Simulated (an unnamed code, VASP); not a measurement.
**One calculation of Y3SiC, two programs**

The input INCAR:

```
ALGO = Normal ; EDIFF = 1E-6
EDIFFG = -0.025 ; ENCUT = 600
GGA = PE ; IBRION = 2
ISIF = 3 ; ISMEAR = 0
LASPH = True ; LCHARG = False
LREAL = False ; LUSENCCL = False
LWAVE = False ; NELM = 80
NSW = 80 ; PREC = Accurate
SIGMA = 0.2
```

File KPOINTS:

```
k-points
0
Gamma
  4 4 4
```

Contents of POSCAR:

```
Y3SiC
1.0
   -0.0065616497     -0.1020176026      4.8887430855
    6.7308215193     -0.0880112827     -0.0090726362
   -0.0880112827      6.7697169507     -0.1410573006
Y Si C
6 2 2
Direct
    0.0199210208      0.8093846537      0.3087302266
   -0.0115928833      0.6840573785      0.7876123737
    0.4818968743      0.5085038289      0.5106765644
    0.0186640456      0.2134447252      0.6751387797
    0.0067971644      0.2726687445      0.1910445907
    0.4660888754      0.0014410568     -0.0052657226
    0.5193601488      0.0085213870      0.4975045844
    0.4758216337      0.4936092358      0.0253791314
    0.0057697807      0.5038395582      0.5146229378
    0.0172733397      0.0045294312     -0.0054434660
```

Input for the unnamed code:

```yaml
crystal:
  lattice:
    - [-0.0065616497, -0.1020176026, 4.8887430855]
    - [6.7308215193, -0.0880112827, -0.0090726362]
    - [-0.0880112827, 6.7697169507, -0.1410573006]
  atoms:
    - { symbol: "Y", position: [0.0199210208, 0.8093846537, 0.3087302266] }
    - { symbol: "Y", position: [-0.0115928833, 0.6840573785, 0.7876123737] }
    - { symbol: "Y", position: [0.4818968743, 0.5085038289, 0.5106765644] }
    - { symbol: "Y", position: [0.0186640456, 0.2134447252, 0.6751387797] }
    - { symbol: "Y", position: [0.0067971644, 0.2726687445, 0.1910445907] }
    - { symbol: "Y", position: [0.4660888754, 0.0014410568, -0.0052657226] }
    - { symbol: Si, position: [0.5193601488, 0.008521387, 0.4975045844] }
    - { symbol: Si, position: [0.4758216337, 0.4936092358, 0.0253791314] }
    - { symbol: C, position: [0.0057697807, 0.5038395582, 0.5146229378] }
    - { symbol: C, position: [0.0172733397, 0.0045294312, -0.005443466] }
basis:
  ecutwfc: 420
kpoints:
  mp_grid: { grid: [4, 4, 4] }
hamiltonian:
  xc: pbe
scf:
  occupations: { method: gaussian, width: 0.2 }
  lower_state_search: "off"
output:
  forces: true
  stress: true
  eigenvalues: true
relax:
  adjacent_minimum: "off"
  f_tol: 0.025
  max_steps: 60
  cell: { stress_tol: 0.25 }
```

Change from the starting cell: cell x1, atoms moved at random (sigma 0.1 Å) and cell strained at random (1.5 %), then relaxed without symmetry.

Alike in both runs: task relaxation of cell and atoms; functional PBE; k mesh 4 × 4 × 4; occupations gaussian, width 0.2 eV; no spin polarisation.

|  | VASP | unnamed code |
| --- | --- | --- |
| version | VASP 6.6.1 | unnamed code |
| potentials or method | VASP PAW PBE potentials, release 64 (Y_sv, Si, C), cutoff 600 eV | scalar-relativistic, plane waves, PAW |
| valence electrons in the cell | 82 | 82 |

|  | VASP | unnamed code | unnamed code less VASP |
| --- | --- | --- | --- |
| gap on the k mesh at the Fermi level, each at its own relaxed structure (eV) | none | none | - |
| relaxed volume (Å³/atom) | 22.07 | 22.10 | +0.038 |
| relaxed length of the cell vector where the two differ most (Å) | 4.868 | 4.871 | +0.0029 |

A gap of «none» marks a metal or a gap that the smearing closes.

Time and hardware:

- unnamed code: 6.0 min of wall time on 1 thread of an Arm Neoverse N1, started by `dft run input.yaml --threads 1 --pin off --max-ram 2560MiB --backend cpu --events-out ev --progress --plain --runs-dir out`.

Each run was timed once on a host shared with other jobs, which can slow it. The unnamed code's time covers its whole relaxation, of 5 steps. The unnamed code was a development build.
